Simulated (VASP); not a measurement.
# Si16B (a cell with a defect) in VASP: further runs

Runs on Si16B (a cell with a defect). Level: PBEsol. Tasks: single point.

Program: VASP 6.6.1. These are calculated values, not measurements. Logs are shortened: lines on timing, memory, paths and dates and some standing lists are left out, and cuts for length are marked.

## Step 1: The cell of the first run

The cell holds a defect, 17 atoms: a = 7.679 Å, b = 7.679 Å, c = 7.679 Å, α = 60.00°, β = 60.00°, γ = 60.00°.

## Step 2: Single point, PBEsol, collinear spin

INCAR reads:

```
SYSTEM = Si16B
ALGO     = Normal         ! electronic algorithm
EDIFF    = 1E-6           ! SCF threshold, eV
ENCUT    = 520            ! plane-wave cutoff, eV
GGA      = PS             ! functional
ISIF     = 2              ! what is computed and relaxed
ISMEAR   = -1             ! smearing method
ISPIN    = 2              ! spin polarisation
LASPH    = .True.         ! aspherical terms in the spheres
LCHARG   = .False.        ! write CHGCAR
LORBIT   = 11             ! projections on sites
LREAL    = Auto         
LWAVE    = .False.        ! write WAVECAR
MAGMOM   = 0 0 0 0 0 0 0 0 0 0 0 0 0 0 0 0 1 ! initial moments
NBANDS   = 52             ! bands
NELM     = 150            ! most SCF steps
PREC     = Accurate       ! precision mode
SIGMA    = 0.05           ! smearing width, eV
```

KPOINTS reads:

```
k-points
0
Gamma
  2 2 2
  0 0 0
```

POSCAR reads:

```
Si16B
1.0
    0.0000000000      5.4300000000      5.4300000000
    5.4300000000      0.0000000000      5.4300000000
    5.4300000000      5.4300000000      0.0000000000
Si B
16 1
Direct
    0.0004939188      0.0065453461      0.0004915808
    0.1259050450      0.1270532451      0.1257805271
   -0.0017824306     -0.0004144458      0.4988911724
    0.1185028235      0.1246724600      0.6246050500
   -0.0010170735      0.4991653521     -0.0010607137
    0.1236665112      0.6235208171      0.1236903100
    0.0006669538      0.5007239603      0.5067420941
    0.1259333444      0.6264985830      0.6267974142
    0.4990206350     -0.0004189460     -0.0018224872
    0.6246379675      0.1246830761      0.1185653019
    0.5015373292      0.0013503533      0.5015884206
    0.6260416831      0.1261952695      0.6260072978
    0.5067221708      0.5006735751      0.0006141575
    0.6268471896      0.6264849962      0.1257952121
    0.4989993636      0.4983983451      0.4988654009
    0.6244804394      0.6183156310      0.6244582109
    0.8124449293      0.3133859819      0.8122348507
```

Potentials or basis: VASP PAW PBE potentials, release 64 (Si, B).

Launch:

```bash
$ cat potpaw_PBE.64/Si/POTCAR potpaw_PBE.64/B/POTCAR > POTCAR
$ mpirun -np 1 vasp_std > vasp.out
```

OUTCAR:

```text
SYSTEM = Si16B
   EDIFF = 1E-6
   ENCUT = 520
   GGA = PS
   ISIF = 2
   ISMEAR = -1
   ISPIN = 2
   LASPH = .True.
   LORBIT = 11
   LREAL = Auto
   NELM = 150
   PREC = Accurate

 ion  position               nearest neighbor table
   1  0.000  0.007  0.000-  17 2.24   2 2.33  10 2.36   4 2.36   6 2.40
   2  0.126  0.127  0.126-   1 2.33   5 2.33   3 2.34   9 2.34
   3  0.998  1.000  0.499-   4 2.33  12 2.33   8 2.34   2 2.34
   4  0.119  0.125  0.625-  17 2.24   3 2.33   1 2.36   7 2.36  11 2.40
   5  0.999  0.499  0.999-   2 2.33  14 2.33   8 2.33   6 2.34
   6  0.124  0.624  0.124-   5 2.34   1 2.40   7 2.40  13 2.40
   7  0.001  0.501  0.507-  17 2.23   8 2.33   4 2.36  16 2.36   6 2.40
   8  0.126  0.626  0.627-   7 2.33   5 2.33  15 2.34   3 2.34
   9  0.499  1.000  0.998-  10 2.33  12 2.33  14 2.34   2 2.34
  10  0.625  0.125  0.119-  17 2.24   9 2.33   1 2.36  13 2.36  11 2.40
  11  0.502  0.001  0.502-  12 2.34  10 2.40   4 2.40  16 2.40
  12  0.626  0.126  0.626-   9 2.33   3 2.33  15 2.33  11 2.34
  13  0.507  0.501  0.001-  17 2.23  14 2.33  10 2.36  16 2.36   6 2.40
  14  0.627  0.626  0.126-  13 2.33   5 2.33  15 2.34   9 2.34
  15  0.499  0.498  0.499-  16 2.33  12 2.33   8 2.34  14 2.34
  16  0.624  0.618  0.624-  17 2.23  15 2.33  13 2.36   7 2.36  11 2.40
  17  0.812  0.313  0.812-  16 2.23   7 2.23  13 2.23   4 2.24  10 2.24   1 2.24

  LATTYP: Found a face centered cubic cell.
 ALAT       =    10.8600000000

  Lattice vectors:

 A1 = (   0.0000000000,   5.4300000000,   5.4300000000)
 A2 = (   5.4300000000,   0.0000000000,   5.4300000000)
 A3 = (   5.4300000000,   5.4300000000,   0.0000000000)

Analysis of symmetry for initial positions (statically):
=====================================================================
 Subroutine PRICEL returns:
 Original cell was already a primitive cell.

 Routine SETGRP: Setting up the symmetry group for a
 face centered cubic supercell.

 Subroutine GETGRP returns: Found  1 space group operations
 (whereof  1 operations were pure point group operations)
 out of a pool of 48 trial point group operations.

The static configuration has the point symmetry C_1 .

Analysis of symmetry for dynamics (positions and initial velocities):
=====================================================================
 Subroutine PRICEL returns:
 Original cell was already a primitive cell.

 Routine SETGRP: Setting up the symmetry group for a
 face centered cubic supercell.

 Subroutine GETGRP returns: Found  1 space group operations
 (whereof  1 operations were pure point group operations)
 out of a pool of 48 trial point group operations.

The dynamic configuration has the point symmetry C_1 .

[... 169 lines left out ...]
  free energy    TOTEN  =       -94.43613027 eV

  energy without entropy =      -94.38147551  energy(sigma->0) =      -94.40880289

 E-fermi :   6.2334     XC(G=0):  -9.7059

 val. band max:        6.2257020444   @ k =   0.5000   0.0000   0.5000
 cond. band min:       6.2422114871   @ k =   0.5000   0.0000   0.0000
 fundamental gap:      0.0165094427
 Fermi energy:         6.2334131185

 spin component 1

 k-point     1 :       0.0000    0.0000    0.0000
  band No.  band energies     occupation
      1      -6.4769      1.00000
      2      -4.3246      1.00000
      3      -4.0534      1.00000
      4      -4.0534      1.00000
      5      -3.6039      1.00000
      6      -2.5830      1.00000
[... 373 lines left out ...]
     44       9.8463      0.00000
     45      10.1441      0.00000
 Fermi energy:         6.2334131185

 spin component 2

 k-point     1 :       0.0000    0.0000    0.0000
  band No.  band energies     occupation
      1      -6.4766      1.00000
      2      -4.3244      1.00000
      3      -4.0532      1.00000
      4      -4.0532      1.00000
      5      -3.6037      1.00000
      6      -2.5825      1.00000
[... 373 lines left out ...]
     44       9.8469      0.00000
     45      10.1443      0.00000
 [bands above 45 left out]

------------------------ aborting loop because EDIFF is reached ----------------------------------------

  FORCE on cell =-STRESS in cart. coord.  units (eV):
  Direction    XX          YY          ZZ          XY          YZ          ZX
  --------------------------------------------------------------------------------------
  -------------------------------------------------------------------------------------
  Total        1.6288244      1.6279743      1.6282791      1.7765748      1.7758418      1.7771021
  in kB        8.1499581      8.1457042      8.1472295      8.8892391      8.8855716      8.8918777
  external PRESSURE =       8.1476306 kB  Pullay stress =       0.0000000 kB

 VOLUME and BASIS-vectors are now :
 -----------------------------------------------------------------------------
  energy-cutoff  :      520.00
  volume of cell :      320.21
      direct lattice vectors                 reciprocal lattice vectors
     0.000000000  5.430000000  5.430000000    -0.092081031  0.092081031  0.092081031
     5.430000000  0.000000000  5.430000000     0.092081031 -0.092081031  0.092081031
     5.430000000  5.430000000  0.000000000     0.092081031  0.092081031 -0.092081031

 POSITION                                       TOTAL-FORCE (eV/Angst)
 -----------------------------------------------------------------------------------
      0.03821      0.00535      0.03822         0.009291      0.011978      0.009876
      1.37289      1.36665      1.37356        -0.006728      0.005627     -0.006446
      8.13673      8.12930     10.84807        -0.007430      0.004147      0.001650
      4.06858      4.03508      1.32044        -0.007784     -0.007298     -0.003711
      8.13471     10.84872      8.13495         0.001274      0.000152      0.001637
      4.05736      1.34315      4.05723        -0.005880     -0.005837     -0.005855
[... 9 lines left out ...]
      6.74826      6.78174      6.74838        -0.002864     -0.001836     -0.001849
      6.11212      8.82201      6.11326        -0.002654      0.000456     -0.003547
 -----------------------------------------------------------------------------------
    total drift:                                0.002127      0.005137      0.002986

  FREE ENERGIE OF THE ION-ELECTRON SYSTEM (eV)
  ---------------------------------------------------
  free  energy   TOTEN  =       -94.4361302748 eV

  energy  without entropy=      -94.3814755094  energy(sigma->0) =      -94.40880289

 total charge

# of ion       s       p       d       tot
------------------------------------------
    1        0.744   0.926   0.000   1.670
    2        0.743   0.959   0.000   1.702
    3        0.743   0.959   0.000   1.702
    4        0.744   0.926   0.000   1.670
    5        0.744   0.960   0.000   1.704
    6        0.763   0.904   0.000   1.667
[... 9 lines left out ...]
   16        0.744   0.926   0.000   1.670
   17        0.716   0.957   0.000   1.673
--------------------------------------------------
tot         12.651  15.998   0.000  28.649

 magnetization (x)

# of ion       s       p       d       tot
------------------------------------------
    1        0.000   0.000   0.000   0.000
    2       -0.000  -0.000   0.000  -0.000
    3       -0.000  -0.000   0.000  -0.000
    4        0.000   0.000   0.000   0.000
    5       -0.000  -0.000   0.000  -0.000
    6        0.000   0.000   0.000   0.000
[... 9 lines left out ...]
   16        0.000   0.000   0.000   0.000
   17        0.000   0.000   0.000   0.000
--------------------------------------------------
tot          0.000   0.000   0.000   0.001
```

stdout:

```text
POSCAR found type information on POSCAR SiB
 POSCAR found :  2 types and      17 ions
 scaLAPACK will be used
 -----------------------------------------------------------------------------
|                                                                             |
|                                                                             |
|     You enforced a specific xc type in the INCAR file but a different       |
|     I HOPE YOU KNOW WHAT YOU ARE DOING!                                     |
|                                                                             |
 -----------------------------------------------------------------------------

 LDA part: xc-table for (Slater+PW92), standard interpolation
 POSCAR, INCAR and KPOINTS ok, starting setup
 FFT: planning ... GRIDC
 FFT: planning ... GRID_SOFT
 FFT: planning ... GRID
 WAVECAR not read
 entering main loop
```

Run time: 8.5 min. Hardware: 1 thread of Intel Xeon 8481C, shared host; peak memory 0.71 GiB.

Results:

| Item | Value |
| --- | --- |
| Free energy | -94.4361 eV |
| Pressure | 0.8 GPa |
| Largest force | 0.018 eV/Å |
| Net moment | 0.00 μB per cell |
| Valence electrons inside the program's atomic spheres | Si 1.67, 1.70 (each value once); B 1.67 |

Forces on the atoms (eV/Å):
```
Si   0.009  0.012  0.010
Si  -0.007  0.006 -0.006
Si  -0.007  0.004  0.002
Si  -0.008 -0.007 -0.004
Si   0.001  0.000  0.002
Si  -0.006 -0.006 -0.006
Si   0.007  0.003  0.006
Si  -0.005 -0.004  0.006
Si   0.003  0.004 -0.007
Si  -0.005 -0.008 -0.009
Si   0.005  0.004  0.006
Si   0.003  0.001  0.004
Si   0.007  0.004  0.008
Si   0.006 -0.005 -0.005
Si   0.002 -0.006  0.001
Si  -0.003 -0.002 -0.002
B   -0.003  0.000 -0.004
```

Levels at points of the mesh, in eV from the Fermi level:
Spin up:
```tsv
k point	band 30	band 31	band 32	band 33	band 34	band 35	band 36	band 37
(0.00, 0.00, 0.00)	-1.46	-1.16	-0.33	-0.33	-0.31	0.31	0.31	0.35
(0.50, 0.00, 0.00)	-1.29	-1.11	-1.02	-0.58	0.01	0.26	1.03	1.15
(0.00, 0.50, 0.00)	-1.29	-1.11	-1.02	-0.58	0.01	0.26	1.03	1.15
(0.00, 0.00, 0.50)	-1.29	-1.11	-1.02	-0.58	0.01	0.26	1.03	1.15
(0.50, 0.50, 0.50)	-1.14	-1.14	-1.07	-1.07	0.31	1.12	1.12	1.14
(0.50, 0.50, 0.00)	-1.63	-1.61	-1.61	-0.32	-0.01	0.63	1.38	1.57
(0.00, 0.50, 0.50)	-1.63	-1.61	-1.61	-0.32	-0.01	0.63	1.38	1.57
(0.50, 0.00, 0.50)	-1.63	-1.61	-1.61	-0.32	-0.01	0.63	1.38	1.57
```
Spin down:
| k point | band 29 | band 30 | band 31 | band 32 | band 33 | band 34 | band 35 | band 36 | band 37 | band 38 |
| --- | --- | --- | --- | --- | --- | --- | --- | --- | --- | --- |
| (0.00, 0.00, 0.00) | -1.46 | -1.46 | -1.16 | -0.33 | -0.33 | -0.31 | 0.31 | 0.31 | 0.35 | 0.35 |
| (0.50, 0.00, 0.00) | -1.44 | -1.29 | -1.11 | -1.02 | -0.58 | 0.01 | 0.26 | 1.03 | 1.15 | 1.16 |
| (0.00, 0.50, 0.00) | -1.44 | -1.29 | -1.11 | -1.02 | -0.58 | 0.01 | 0.26 | 1.03 | 1.15 | 1.16 |
| (0.00, 0.00, 0.50) | -1.44 | -1.29 | -1.11 | -1.02 | -0.58 | 0.01 | 0.26 | 1.03 | 1.15 | 1.16 |
| (0.50, 0.50, 0.50) | -1.44 | -1.14 | -1.14 | -1.07 | -1.07 | 0.31 | 1.12 | 1.12 | 1.14 | 1.14 |
| (0.50, 0.50, 0.00) | -1.90 | -1.63 | -1.61 | -1.61 | -0.32 | -0.01 | 0.63 | 1.38 | 1.57 | 1.90 |
| (0.00, 0.50, 0.50) | -1.90 | -1.63 | -1.61 | -1.61 | -0.32 | -0.01 | 0.63 | 1.38 | 1.57 | 1.90 |
| (0.50, 0.00, 0.50) | -1.90 | -1.63 | -1.61 | -1.61 | -0.32 | -0.01 | 0.63 | 1.38 | 1.57 | 1.90 |

Caveat: the k points lie up to 0.50 Å⁻¹ apart; the PAW data sets were made with another functional, which shifts forces and pressure a little.

## Step 3: Single point, PBEsol, collinear spin

INCAR reads:

```
ALGO = Normal ; EDIFF = 1E-7
ENCUT = 520 ; GGA = PS
ISIF = 2 ; ISMEAR = -1
ISPIN = 2 ; LASPH = True
LCHARG = False ; LORBIT = 11
LREAL = Auto ; LWAVE = False
MAGMOM = 0 0 0 0 0 0 0 0 0 0 0 0 0 0 0 0 1 ; NBANDS = 52
NELM = 150 ; PREC = Accurate
SIGMA = 0.05
```

KPOINTS reads:

```
k-points
0
Gamma
  2 2 2
```

POSCAR reads:

```
Si16B
1.0
    0.0000000000      5.4300000000      5.4300000000
    5.4300000000      0.0000000000      5.4300000000
    5.4300000000      5.4300000000      0.0000000000
Si B
16 1
Direct
   -0.0012656360      0.0039296062     -0.0020198758
    0.1259109415      0.1218601794      0.1249326482
   -0.0017345586      0.0041563575      0.4980292639
    0.1260173074      0.1216262877      0.6258836417
    0.0004057802      0.4928728947     -0.0000458795
    0.1230792964      0.6301483371      0.1230151346
    0.0006214854      0.4925494680      0.5059746108
    0.1186138654      0.6332019323      0.6236770996
    0.4990237498      0.0041081282     -0.0026349896
    0.6266749467      0.1219564814      0.1249694360
    0.4991043358      0.0042412635      0.4980705201
    0.6262181669      0.1219542650      0.6253077735
    0.5061518950      0.4929479155      0.0000948961
    0.6243099811      0.6331235085      0.1179067501
    0.5017058510      0.4957503675      0.5008588732
    0.6242725983      0.6332558012      0.6238359961
    0.8126571635      0.5633487261      0.8111093810
```

Potentials or basis: VASP PAW PBE potentials, release 64 (Si, B).

Launch:

```bash
$ cat potpaw_PBE.64/Si/POTCAR potpaw_PBE.64/B/POTCAR > POTCAR
$ mpirun -np 1 vasp_std > vasp.out
```

Wall time 9.3 min (1 thread of Intel Xeon 8481C, shared host); peak memory 0.71 GiB.

It converged, with:

```
Free energy                                           : -94.4361 eV
Pressure                                              : 0.8 GPa
Largest force                                         : 0.019 eV/Å
Net moment                                            : 0.00 μB per cell
Valence electrons inside the program's atomic spheres : Si 1.70, 1.67 (each value once); B 1.67
```

Forces in eV/Å, atoms in the order of the input:
```
Si  -0.003  0.004 -0.002
Si   0.006  0.011  0.006
Si  -0.005  0.005  0.012
Si  -0.011 -0.002  0.004
Si  -0.003 -0.015  0.001
Si  -0.004  0.002  0.003
Si   0.016 -0.002  0.001
Si  -0.001  0.000 -0.015
Si   0.012  0.005 -0.005
Si   0.006 -0.005 -0.011
Si  -0.005 -0.011 -0.006
Si   0.003 -0.004  0.003
Si   0.000 -0.002  0.019
Si  -0.018 -0.002 -0.002
Si   0.004 -0.001 -0.002
Si   0.000  0.013  0.000
B    0.003  0.004 -0.006
```

Stress tensor (GPa, compression positive):
```
 0.81 -0.91  0.91
-0.91  0.81 -0.91
 0.91 -0.91  0.80
```

Levels at points of the mesh, in eV from the Fermi level:
Spin up:
| k point | band 31 | band 32 | band 33 | band 34 | band 35 | band 36 |
| --- | --- | --- | --- | --- | --- | --- |
| (0.00, 0.00, 0.00) | -1.17 | -0.33 | -0.33 | -0.32 | 0.31 | 0.31 |
| (0.50, 0.00, 0.00) | -1.11 | -1.02 | -0.58 | 0.01 | 0.26 | 1.03 |
| (0.00, 0.50, 0.00) | -1.13 | -1.08 | -1.08 | 0.31 | 1.11 | 1.12 |
| (0.00, 0.00, 0.50) | -1.11 | -1.02 | -0.58 | 0.01 | 0.26 | 1.02 |
| (0.50, 0.50, 0.50) | -1.11 | -1.02 | -0.58 | 0.01 | 0.26 | 1.02 |
| (0.50, 0.50, 0.00) | -1.61 | -1.61 | -0.32 | -0.01 | 0.63 | 1.38 |
| (0.00, 0.50, 0.50) | -1.62 | -1.61 | -0.32 | -0.01 | 0.63 | 1.38 |
| (0.50, 0.00, 0.50) | -1.61 | -1.61 | -0.32 | -0.01 | 0.63 | 1.38 |
Spin down:
```
           k point  band 30  band 31  band 32  band 33  band 34  band 35  band 36  band 37
(0.00, 0.00, 0.00)    -1.47    -1.17    -0.33    -0.33    -0.32     0.31     0.31     0.35
(0.50, 0.00, 0.00)    -1.29    -1.11    -1.02    -0.58     0.01     0.26     1.03     1.15
(0.00, 0.50, 0.00)    -1.14    -1.13    -1.08    -1.08     0.31     1.11     1.12     1.14
(0.00, 0.00, 0.50)    -1.29    -1.11    -1.02    -0.58     0.01     0.26     1.02     1.15
(0.50, 0.50, 0.50)    -1.29    -1.11    -1.02    -0.58     0.01     0.26     1.02     1.15
(0.50, 0.50, 0.00)    -1.64    -1.61    -1.61    -0.32    -0.01     0.63     1.38     1.56
(0.00, 0.50, 0.50)    -1.64    -1.62    -1.61    -0.32    -0.01     0.63     1.38     1.56
(0.50, 0.00, 0.50)    -1.64    -1.61    -1.61    -0.32    -0.01     0.63     1.38     1.56
```

Caveat: the k points lie up to 0.50 Å⁻¹ apart; the PAW data sets were made with another functional, which shifts forces and pressure a little.
